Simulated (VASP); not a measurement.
Set up this calculation in VASP 6.6.1, as the native input.

- Task: single point
- Functional: PBE
- Potentials or basis: VASP PAW PBE potentials, release 64 (Ni)
- Cutoff: 520 eV
- k mesh: 13 × 13 × 13
- Occupations: fermi-dirac, width 0.05 eV
- Spin: no spin polarisation
- Dipole correction: no
- Further INCAR settings: ALGO = Normal; EDIFF = 1e-06; NBANDS = 11

The structure of Ni lies in POSCAR:

```
Ni
1.0
   -1.3837154700      1.3837154700      1.3837154700
    1.3837154700     -1.3837154700      1.3837154700
    1.3837154700      1.3837154700     -1.3837154700
Ni
1
Direct
    0.0000000000      0.0000000000      0.0000000000
```

One way to write it, as run:

INCAR

```
ALGO = Normal
EDIFF = 1E-6
ENCUT = 520
GGA = PE
ISIF = 2
ISMEAR = -1
LASPH = T
LCHARG = T
LELF = T
LREAL = F
LVHAR = T
LWAVE = F
NBANDS = 11
NELM = 80
PREC = Accurate
SIGMA = 0.05
```

KPOINTS

```
k-points
0
Gamma
  13 13 13
```

Potentials or basis: VASP PAW PBE potentials, release 64 (Ni).

Run with:

```sh
$ cat potpaw_PBE.64/Ni/POTCAR > POTCAR
$ mpirun -np 1 vasp_std > vasp.out
```

It gave:

The pressure is 5.8 GPa. The band gap on the k mesh is zero (band 5 reaches 9.92 eV, above the bottom of band 6 at 8.90 eV).

Caveat: the run has no spin polarisation.

Run time: 5.8 s on 1 thread of Intel(R) Xeon(R) Platinum 8559C (Emerald Rapids) (shared host), peak memory 0.12 GiB.
